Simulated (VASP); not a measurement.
# Nb2FeS2 in VASP: single point with PBE

Aim: the single point of Nb2FeS2 with PBE.

Program: VASP 6.6.1. These are calculated values, not measurements. Logs are shortened: lines on timing, memory, paths and dates and some standing lists are left out, and cuts for length are marked.

**1. The cell of the first run**

The typed cell holds 5 atoms: a = 3.291 Å, b = 3.291 Å, c = 8.603 Å, α = 90.00°, β = 90.00°, γ = 120.00°.

**2. Single point, PBE**

INCAR

```
SYSTEM = Nb2FeS2
PREC = Accurate
ENCUT = 520
EDIFF = 1E-6
ISMEAR = -1
SIGMA = 0.0156
LREAL = .False.
LASPH = .True.
NELM = 80
ALGO = Normal
ISIF = 2
LWAVE = .False.
LCHARG = .False.
GGA = PE
NBANDS = 31
```

KPOINTS

```
regular mesh
0
Gamma
  12 12 4
  0 0 0
```

POSCAR

```
Nb2FeS2
1.0
    3.2905020000      0.0000000000      0.0000000000
   -1.6452510000      2.8496620000      0.0000000000
    0.0000000000      0.0000000000      8.6032190000
Nb S Fe
2 2 1
Direct
    0.3333000000      0.6667000000      0.1410000000
    0.6667000000      0.3333000000      0.8590000000
    0.3333000000      0.6667000000      0.6670000000
    0.6667000000      0.3333000000      0.3330000000
    0.0000000000      0.0000000000      0.0000000000
```

Potentials or basis: VASP PAW PBE potentials, release 64 (Nb_sv, S, Fe).

On the command line:

```
$ cat potpaw_PBE.64/Nb_sv/POTCAR potpaw_PBE.64/S/POTCAR potpaw_PBE.64/Fe/POTCAR > POTCAR
$ mpirun -np 1 vasp_std > vasp.out
```

OUTCAR:

```text
SYSTEM = Nb2FeS2
   PREC = Accurate
   ENCUT = 520
   EDIFF = 1E-6
   ISMEAR = -1
   LREAL = .False.
   LASPH = .True.
   NELM = 80
   ISIF = 2
   GGA = PE

 ion  position               nearest neighbor table
   1  0.333  0.667  0.141-   5 2.25   5 2.25   5 2.25   4 2.52   4 2.52   4 2.52
   2  0.667  0.333  0.859-   5 2.25   5 2.25   5 2.25   3 2.52   3 2.52   3 2.52
   3  0.333  0.667  0.667-   2 2.52   2 2.52   2 2.52
   4  0.667  0.333  0.333-   1 2.52   1 2.52   1 2.52
   5  0.000  0.000  0.000-   1 2.25   2 2.25   2 2.25   1 2.25   2 2.25   1 2.25

  LATTYP: Found a hexagonal cell.
 ALAT       =     3.2905020000
 C/A-ratio  =     2.6145612432

  Lattice vectors:

 A1 = (   3.2905020000,   0.0000000000,   0.0000000000)
 A2 = (  -1.6452510000,   2.8496620000,   0.0000000000)
 A3 = (   0.0000000000,   0.0000000000,   8.6032190000)

Analysis of symmetry for initial positions (statically):
=====================================================================
 Subroutine PRICEL returns:
 Original cell was already a primitive cell.

 Routine SETGRP: Setting up the symmetry group for a
 hexagonal supercell.

 Subroutine GETGRP returns: Found  4 space group operations
 (whereof  4 operations were pure point group operations)
 out of a pool of 24 trial point group operations.

The static configuration has the point symmetry C_2h.

Analysis of symmetry for dynamics (positions and initial velocities):
=====================================================================
 Subroutine PRICEL returns:
 Original cell was already a primitive cell.

 Routine SETGRP: Setting up the symmetry group for a
 hexagonal supercell.

 Subroutine GETGRP returns: Found  4 space group operations
 (whereof  4 operations were pure point group operations)
 out of a pool of 24 trial point group operations.

The dynamic configuration has the point symmetry C_2h.

 Subroutine INISYM returns: Found  4 space group operations
 (whereof  4 operations are pure point group operations),
 and found     1 'primitive' translations

----------------------------------------------------------------------------------------

                                     Primitive cell

  volume of cell :      80.6708

  direct lattice vectors                    reciprocal lattice vectors
     3.290502000  0.000000000  0.000000000     0.303904997  0.175459405  0.000000000
    -1.645251000  2.849662000  0.000000000     0.000000000  0.350918811  0.000000000
     0.000000000  0.000000000  8.603219000     0.000000000  0.000000000  0.116235563

  length of vectors
     3.290502000  3.290505184  8.603219000     0.350919150  0.350918811  0.116235563
[... 91 lines left out ...]
   IBRION =     -1    ionic relax: 0-MD 1-quasi-New 2-CG
   NFREE  =      0    steps in history (QN), initial steepest desc. (CG)
   ISIF   =      2    stress and relaxation
   ISYM   =      2    0-nonsym 1-usesym 2-fastsym
   POTIM  = 0.5000    time-step for ionic-motion
   TEBEG  =    0.0;   TEEND  =   0.0 temperature during run
   PSTRESS=    0.0 pullay stress
   NELECT =      46.0000    total number of electrons
   NUPDOWN=      -1.0000    fix difference up-down
   EMIN   =  10.00;   EMAX   =-10.00  energy-range for DOS
   EFERMI =   0.00;   METHOD = LEGACY
   ISMEAR =    -1;   SIGMA  =   0.02  broadening in eV -4-tet -1-fermi 0-gaus
   EFERMI_NEDOS =   21; number of points for ismear=-14 and -15
   IALGO  =     38    algorithm
   IMIX   =      4    mixing-type and parameters
     AMIX     =   0.40;   BMIX     =  1.00
     AMIX_MAG =   1.60;   BMIX_MAG =  1.00
  volume/ion in A,a.u.               =      16.13       108.88
  Fermi-wavevector in a.u.,A,eV,Ry     =   1.357548  2.565394 25.074684  1.842937
  Thomas-Fermi vector in A             =   2.484457
   LORBIT       =      0    0 simple, 1 ext, 2 COOP (PROOUT), +10 PAW based schemes
   GGA     = PE    functional components
   LHFCALC =     F    Hartree Fock is set to
   AEXX    =    0.0000 exact exchange contribution
   IVDW    =     0    specifies the selected vdW correction
   LEPSILON=     F    determine dielectric tensor
   LRPA    =     F    only Hartree local field effects (RPA)
 non-spin polarized calculation
  energy-cutoff  :      520.00
  volume of cell :       80.67
 maximum number of plane-waves:      2192
   NGX = 13   NGY = 13   NGZ = 31

 number of electron      45.9999996 magnetization

 Free energy of the ion-electron system (eV)
  ---------------------------------------------------
  ext. energy  EPLUGINS =         0.00000000
  ---------------------------------------------------
  free energy    TOTEN  =       -36.48152313 eV

  energy without entropy =      -36.47816592  energy(sigma->0) =      -36.47984452

 E-fermi :   8.1010     XC(G=0): -11.5348

 val. band max:        8.0967572134   @ k =   0.5000   0.3333   0.0000
 cond. band min:       8.1138506981   @ k =   0.4167   0.0000   0.0000
 fundamental gap:      0.0170934847
 Fermi energy:         8.1009764065

 k-point     1 :       0.0000    0.0000    0.0000
  band No.  band energies     occupation
      1     -46.5762      2.00000
      2     -46.4944      2.00000
      3     -22.9625      2.00000
      4     -22.6149      2.00000
      5     -22.6148      2.00000
      6     -22.4901      2.00000
[... 805 lines left out ...]
     30      12.0927      0.00000
     31      13.1018      0.00000

 [... further k-points ...]

------------------------ aborting loop because EDIFF is reached ----------------------------------------

  FORCE on cell =-STRESS in cart. coord.  units (eV):
  Direction    XX          YY          ZZ          XY          YZ          ZX
  --------------------------------------------------------------------------------------
  -------------------------------------------------------------------------------------
  Total       14.8647166     14.8646343     14.4930250     -0.0001045      0.0024543     -0.0042509
  in kB      295.2233660    295.2217315    287.8413191     -0.0020752      0.0487434     -0.0844250
  external PRESSURE =     292.7621388 kB  Pullay stress =       0.0000000 kB

 VOLUME and BASIS-vectors are now :
 -----------------------------------------------------------------------------
  energy-cutoff  :      520.00
  volume of cell :       80.67
      direct lattice vectors                 reciprocal lattice vectors
     3.290502000  0.000000000  0.000000000     0.303904997  0.175459405  0.000000000
    -1.645251000  2.849662000  0.000000000     0.000000000  0.350918811  0.000000000
     0.000000000  0.000000000  8.603219000     0.000000000  0.000000000  0.116235563

 POSITION                                       TOTAL-FORCE (eV/Angst)
 -----------------------------------------------------------------------------------
     -0.00016      1.89987      1.21305         0.001229     -0.000710      5.256264
      1.64542      0.94979      7.39017        -0.001229      0.000710     -5.256264
     -0.00016      1.89987      5.73835         0.001146     -0.000662     -0.227426
      1.64542      0.94979      2.86487        -0.001146      0.000662      0.227426
      0.00000      0.00000      0.00000         0.000000     -0.000000      0.000000
 -----------------------------------------------------------------------------------
    total drift:                                0.000000      0.000000      0.000000

  FREE ENERGIE OF THE ION-ELECTRON SYSTEM (eV)
  ---------------------------------------------------
  free  energy   TOTEN  =       -36.4815231268 eV

  energy  without entropy=      -36.4781659221  energy(sigma->0) =      -36.47984452
```

Wall time 3.5 min (1 thread of Intel Xeon Platinum 8488C (Sapphire Rapids), shared host); peak memory 0.46 GiB.

What came out:

```
Free energy            : -36.4815 eV
Pressure               : 29.3 GPa
Largest force          : 5.256 eV/Å
Band gap on the k mesh : zero (bands 23 and 24 overlap by 0.61 eV)
```

Forces in eV/Å, atoms in the order of the input:
```
Nb   0.001 -0.001  5.256
Nb  -0.001  0.001 -5.256
S    0.001 -0.001 -0.227
S   -0.001  0.001  0.227
Fe   0.000  0.000  0.000
```

Stress tensor (GPa, compression positive):
```
29.52  0.00 -0.01
 0.00 29.52  0.00
-0.01  0.00 28.78
```

Caveat: the cell stands under pressure; the run has no spin polarisation; forces of over 1 eV/Å act on the atoms, so gaps and moduli don't describe the material at rest. With open d or f shells a metallic result of PBE can be an artefact of self-interaction; +U or a hybrid may open a gap.
